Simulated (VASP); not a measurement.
# AlNi (Pm-3m) in VASP: single point with PBE

Aim: the single point of AlNi with PBE.

Everything below comes from runs of VASP 6.6.1. Logs are shortened: lines on timing, memory, paths and dates and some standing lists are left out, and cuts for length are marked.

**1. The cell of the first run**

Symmetry: Pm-3m, No. 221, cubic system. Conventional cell: a = 2.893 Å, b = 2.893 Å, c = 2.893 Å, α = 90.00°, β = 90.00°, γ = 90.00°. Ni (site symmetry m-3m) has 8 Al at 2.51 Å and 6 Ni at 2.89 Å within 3.3 Å. Al (site symmetry m-3m) has 8 Ni at 2.51 Å and 6 Al at 2.89 Å within 3.3 Å.

**2. Single point, PBE**

POSCAR

```
AlNi
1.0
    2.8927692210      0.0000000000      0.0000000000
    0.0000000000      2.8927692210      0.0000000000
    0.0000000000      0.0000000000      2.8927692210
Ni Al
1 1
Direct
    0.0000000000      0.0000000000      0.0000000000
    0.5000000000      0.5000000000      0.5000000000
```

INCAR.step1

```
PREC     = Accurate       # precision mode
ENCUT    = 520            # plane-wave cutoff, eV
EDIFF    = 1E-6           # SCF threshold, eV
ISMEAR   = 0              # smearing method
SIGMA    = 0.1            # smearing width, eV
LREAL    = F              # projectors in reciprocal space
LASPH    = T              # aspherical terms in the spheres
NELM     = 120            # most SCF steps
ALGO     = Normal         # electronic algorithm
ISIF     = 2              # what is computed and relaxed
LWAVE    = F              # write WAVECAR
LCHARG   = T              # write CHGCAR
LMAXMIX  = 4              # l up to which the mixer works
GGA      = PE             # functional
NBANDS   = 14             # bands
GGA_COMPAT= F            
NEDOS    = 2001           # points of the DOS
LORBIT   = 11             # projections on sites
```

KPOINTS.step1

```
regular mesh
0
Gamma
  14 14 14
```

INCAR.step2

```
PREC     = Accurate       # precision mode
ENCUT    = 520            # plane-wave cutoff, eV
EDIFF    = 1E-6           # SCF threshold, eV
ISMEAR   = -5             # smearing method
SIGMA    = 0.1            # smearing width, eV
LREAL    = F              # projectors in reciprocal space
LASPH    = T              # aspherical terms in the spheres
NELM     = 120            # most SCF steps
ALGO     = Normal         # electronic algorithm
ISIF     = 2              # what is computed and relaxed
LWAVE    = F              # write WAVECAR
LCHARG   = F              # write CHGCAR
LMAXMIX  = 4              # l up to which the mixer works
GGA      = PE             # functional
LORBIT   = 11             # projections on sites
NBANDS   = 14             # bands
NEDOS    = 1001           # points of the DOS
ICHARG   = 11             # starting density
GGA_COMPAT= F
```

KPOINTS.step2

```
regular mesh
0
Gamma
  21 21 21
```

Potentials or basis: VASP PAW PBE potentials, release 64 (Ni, Al).

Command:

```bash
$ cat potpaw_PBE.64/Ni/POTCAR potpaw_PBE.64/Al/POTCAR > POTCAR
$ cp INCAR.step1 INCAR
$ cp KPOINTS.step1 KPOINTS
$ mpirun -np 1 vasp_std > vasp.out
$ cp INCAR.step2 INCAR
$ cp KPOINTS.step2 KPOINTS
$ mpirun -np 1 vasp_std > vasp.out
```

OUTCAR:

```text
PREC = Accurate
   ENCUT = 520
   EDIFF = 1E-6
   ISMEAR = -5
   LREAL = F
   LASPH = T
   NELM = 120
   ISIF = 2
   GGA = PE
   LORBIT = 11
   ICHARG = 11

 ion  position               nearest neighbor table
   1  0.000  0.000  0.000-   2 2.51   2 2.51   2 2.51   2 2.51   2 2.51   2 2.51   2 2.51   2 2.51

   2  0.500  0.500  0.500-   1 2.51   1 2.51   1 2.51   1 2.51   1 2.51   1 2.51   1 2.51   1 2.51

  LATTYP: Found a simple cubic cell.
 ALAT       =     2.8927692210

  Lattice vectors:

 A1 = (   2.8927692210,   0.0000000000,   0.0000000000)
 A2 = (   0.0000000000,   2.8927692210,   0.0000000000)
 A3 = (   0.0000000000,   0.0000000000,   2.8927692210)

Analysis of symmetry for initial positions (statically):
=====================================================================
 Subroutine PRICEL returns:
 Original cell was already a primitive cell.

 Routine SETGRP: Setting up the symmetry group for a
 simple cubic supercell.

 Subroutine GETGRP returns: Found 48 space group operations
 (whereof 48 operations were pure point group operations)
 out of a pool of 48 trial point group operations.

The static configuration has the point symmetry O_h .

Analysis of symmetry for dynamics (positions and initial velocities):
=====================================================================
 Subroutine PRICEL returns:
 Original cell was already a primitive cell.

 Routine SETGRP: Setting up the symmetry group for a
 simple cubic supercell.

 Subroutine GETGRP returns: Found 48 space group operations
 (whereof 48 operations were pure point group operations)
 out of a pool of 48 trial point group operations.

The dynamic configuration has the point symmetry O_h .

 Subroutine INISYM returns: Found 48 space group operations
 (whereof 48 operations are pure point group operations),
 and found     1 'primitive' translations

----------------------------------------------------------------------------------------

                                     Primitive cell

  volume of cell :      24.2070

  direct lattice vectors                    reciprocal lattice vectors
     2.892769221  0.000000000  0.000000000     0.345689519  0.000000000  0.000000000
     0.000000000  2.892769221  0.000000000     0.000000000  0.345689519  0.000000000
     0.000000000  0.000000000  2.892769221     0.000000000  0.000000000  0.345689519

  length of vectors
     2.892769221  2.892769221  2.892769221     0.345689519  0.345689519  0.345689519

  position of ions in fractional coordinates (direct lattice)
     0.000000000  0.000000000  0.000000000
     0.500000000  0.500000000  0.500000000

  ion indices of the primitive-cell ions
   primitive index   ion index
                 1           1
                 2           2

----------------------------------------------------------------------------------------

 KPOINTS: regular mesh

Automatic generation of k-mesh.
 Grid dimensions read from file:
 generate k-points for:   21   21   21

 Generating k-lattice:

  Cartesian coordinates                     Fractional coordinates (reciprocal lattice)
     0.016461406  0.000000000  0.000000000     0.047619048  0.000000000  0.000000000
     0.000000000  0.016461406  0.000000000     0.000000000  0.047619048  0.000000000
     0.000000000  0.000000000  0.016461406     0.000000000  0.000000000  0.047619048

  Length of vectors
     0.016461406  0.016461406  0.016461406

  Shift w.r.t. Gamma in fractional coordinates (k-lattice)
     0.000000000  0.000000000  0.000000000

 TETIRR: Found   4601 inequivalent tetrahedra from    55566

 Subroutine IBZKPT returns following result:
 ===========================================

 Found    286 irreducible k-points:

 Following reciprocal coordinates:
            Coordinates               Weight
  0.000000  0.000000  0.000000      1.000000
  0.047619  0.000000  0.000000      6.000000
  0.095238  0.000000  0.000000      6.000000
  0.142857  0.000000  0.000000      6.000000
  0.190476  0.000000  0.000000      6.000000
  0.238095  0.000000  0.000000      6.000000
[... 16 lines left out ...]
  0.142857  0.095238  0.000000     24.000000
  0.190476  0.095238  0.000000     24.000000
 [... further k-points ...]
   k-points           NKPTS =    286   k-points in BZ     NKDIM =    286   number of bands    NBANDS=     14
   number of dos      NEDOS =   1001   number of ions     NIONS =      2
   total plane-waves  NPLWV =  13824
   dimension x,y,z NGX =    24 NGY =   24 NGZ =   24
   dimension x,y,z NGXF=    48 NGYF=   48 NGZF=   48
   ions per type =               1   1
   NGX,Y,Z   is equivalent  to a cutoff of  13.79, 13.79, 13.79 a.u.
   NGXF,Y,Z  is equivalent  to a cutoff of  27.59, 27.59, 27.59 a.u.
 SYSTEM =  unknown system
   PREC   = accura    normal or accurate (medium, high low for compatibility)
   ISTART =      0    job   : 0-new  1-cont  2-samecut
   ICHARG =     11    charge: 1-file 2-atom 10-const
   ISPIN  =      1    spin polarized calculation?
   LNONCOLLINEAR =      F non collinear calculations
   LSORBIT =      F    spin-orbit coupling
   LASPH  =      T    aspherical Exc in radial PAW
   ENCUT  =  520.0 eV  38.22 Ry    6.18 a.u.   5.38  5.38  5.38*2*pi/ulx,y,z
   NELM   =    120;   NELMIN=  2; NELMDL=  0     # of ELM steps
   EDIFF  = 0.1E-05   stopping-criterion for ELM
   LREAL  =      F    real-space projection
   EDIFFG = 0.1E-04   stopping-criterion for IOM
   NSW    =      0    number of steps for IOM
   IBRION =     -1    ionic relax: 0-MD 1-quasi-New 2-CG
   NFREE  =      0    steps in history (QN), initial steepest desc. (CG)
   ISIF   =      2    stress and relaxation
   ISYM   =      2    0-nonsym 1-usesym 2-fastsym
   POTIM  = 0.5000    time-step for ionic-motion
   TEBEG  =    0.0;   TEEND  =   0.0 temperature during run
   PSTRESS=    0.0 pullay stress
   NELECT =      13.0000    total number of electrons
   NUPDOWN=      -1.0000    fix difference up-down
   EMIN   =  10.00;   EMAX   =-10.00  energy-range for DOS
   EFERMI =   0.00;   METHOD = LEGACY
   ISMEAR =    -5;   SIGMA  =   0.10  broadening in eV -4-tet -1-fermi 0-gaus
   EFERMI_NEDOS =   21; number of points for ismear=-14 and -15
   IALGO  =     38    algorithm
   IMIX   =      4    mixing-type and parameters
     AMIX     =   0.40;   BMIX     =  1.00
     AMIX_MAG =   1.60;   BMIX_MAG =  1.00
  volume/ion in A,a.u.               =      12.10        81.68
  Fermi-wavevector in a.u.,A,eV,Ry     =   1.330686  2.514631 24.092169  1.770724
  Thomas-Fermi vector in A             =   2.459754
   LORBIT       =     11    0 simple, 1 ext, 2 COOP (PROOUT), +10 PAW based schemes
   GGA     = PE    functional components
   LHFCALC =     F    Hartree Fock is set to
   AEXX    =    0.0000 exact exchange contribution
   IVDW    =     0    specifies the selected vdW correction
   LEPSILON=     F    determine dielectric tensor
   LRPA    =     F    only Hartree local field effects (RPA)
 non-spin polarized calculation
 Fermi weights with tetrahedron method with Bloechl corrections
  energy-cutoff  :      520.00
  volume of cell :       24.21
 maximum number of plane-waves:       669
 NGX is ok and might be reduce to    24

 number of electron      13.0000013 magnetization

 Free energy of the ion-electron system (eV)
  ---------------------------------------------------
  ext. energy  EPLUGINS =         0.00000000
  ---------------------------------------------------
  free energy    TOTEN  =       -10.53865409 eV

  energy without entropy =      -10.53865409  energy(sigma->0) =      -10.53865409

 E-fermi :   9.8675     XC(G=0): -11.9896

 val. band max:        9.8703630977   @ k =   0.3810   0.3333   0.1429
 cond. band min:       9.8487813440   @ k =   0.4762   0.3333   0.3333
 fundamental gap:     -0.0215817538
 Fermi energy:         9.8675344038

 k-point     1 :       0.0000    0.0000    0.0000
  band No.  band energies     occupation
      1      -1.1835      2.00000
      2       6.6978      2.00000
      3       6.6978      2.00000
      4       8.3493      2.00000
      5       8.3493      2.00000
      6       8.3493      2.00000
      7      15.3133      0.00000
      8      15.3133      0.00000
      9      15.3133      0.00000
     10      17.9506      0.00000
     11      17.9506      0.00000
     12      23.3891      0.00000
     13      30.6502      0.00000
     14      30.6502      0.00000

 k-point     2 :       0.0476    0.0000    0.0000
  band No.  band energies     occupation
      1      -1.1421      2.00000
      2       6.6950      2.00000
      3       6.7075      2.00000
      4       8.3312      2.00000
      5       8.3312      2.00000
      6       8.3512      2.00000
      7      14.8146      0.00000
      8      15.3682      0.00000
      9      15.3682      0.00000
     10      17.9535      0.00000
     11      18.4074      0.00000
     12      23.5345      0.00000
     13      30.0959      0.00000
     14      30.1121      0.00000
[... 343 lines left out ...]
      1      -0.6485      2.00000
      2       6.6836      2.00000
      3       6.7797      2.00000
      4       8.1153      2.00000
      5       8.2047      2.00000
      6       8.3034      2.00000
      7      12.8773      0.00000
      8      14.3246      0.00000
      9      16.0065      0.00000
     10      18.7780      0.00000
     11      20.8460      0.00000
     12      25.1638      0.00000
     13      26.1740      0.00000
     14      27.9429      0.00000

 k-point    24 :       0.1905    0.0952    0.0000
  band No.  band energies     occupation
      1      -0.3636      2.00000
      2       6.6045      2.00000
      3       6.8376      2.00000
      4       8.0138      2.00000
      5       8.1120      2.00000
      6       8.3140      2.00000
      7      11.8796      0.00000
      8      14.6023      0.00000
      9      16.3587      0.00000
     10      18.8672      0.00000
     11      21.5862      0.00000
     12      25.0430      0.00000
     13      26.1696      0.00000
     14      26.7883      0.00000

 [... further k-points ...]

------------------------ aborting loop because EDIFF is reached ----------------------------------------

  FORCE on cell =-STRESS in cart. coord.  units (eV):
  Direction    XX          YY          ZZ          XY          YZ          ZX
  --------------------------------------------------------------------------------------
  -------------------------------------------------------------------------------------
  Total        0.0824362      0.0824362      0.0824362     -0.0000000      0.0000000     -0.0000000
  in kB        5.4561625      5.4561625      5.4561625     -0.0000000      0.0000000     -0.0000000
  external PRESSURE =       5.4561625 kB  Pullay stress =       0.0000000 kB

 VOLUME and BASIS-vectors are now :
 -----------------------------------------------------------------------------
  energy-cutoff  :      520.00
  volume of cell :       24.21
      direct lattice vectors                 reciprocal lattice vectors
     2.892769221  0.000000000  0.000000000     0.345689519  0.000000000  0.000000000
     0.000000000  2.892769221  0.000000000     0.000000000  0.345689519  0.000000000
     0.000000000  0.000000000  2.892769221     0.000000000  0.000000000  0.345689519

 POSITION                                       TOTAL-FORCE (eV/Angst)
 -----------------------------------------------------------------------------------
      0.00000      0.00000      0.00000         0.000000      0.000000      0.000000
      1.44638      1.44638      1.44638         0.000000      0.000000      0.000000
 -----------------------------------------------------------------------------------
    total drift:                                0.000000      0.000000      0.000000

  FREE ENERGIE OF THE ION-ELECTRON SYSTEM (eV)
  ---------------------------------------------------
  free  energy   TOTEN  =       -10.5386540851 eV

  energy  without entropy=      -10.5386540851  energy(sigma->0) =      -10.53865409

 total charge

# of ion       s       p       d       tot
------------------------------------------
    1        0.470   0.505   8.470   9.445
    2        0.383   0.408   0.000   0.791
--------------------------------------------------
tot          0.853   0.913   8.470  10.236
```

Run time: 65 s. Hardware: 1 thread of Intel Xeon 8481C, shared host; peak memory 0.22 GiB.

Results:

| Property | Result |
| --- | --- |
| Valence electrons inside the program's atomic spheres | Ni 9.45; Al 0.79 |

Levels at points of the mesh, in eV from the Fermi level:
```csv
k point,band 4,band 5,band 6,band 7,band 8,band 9
"(0.00, 0.00, 0.00)",-1.52,-1.52,-1.52,5.45,5.45,5.45
```

Spin polarisation is off, so any magnetic state and its effect on volume and gap are missing.
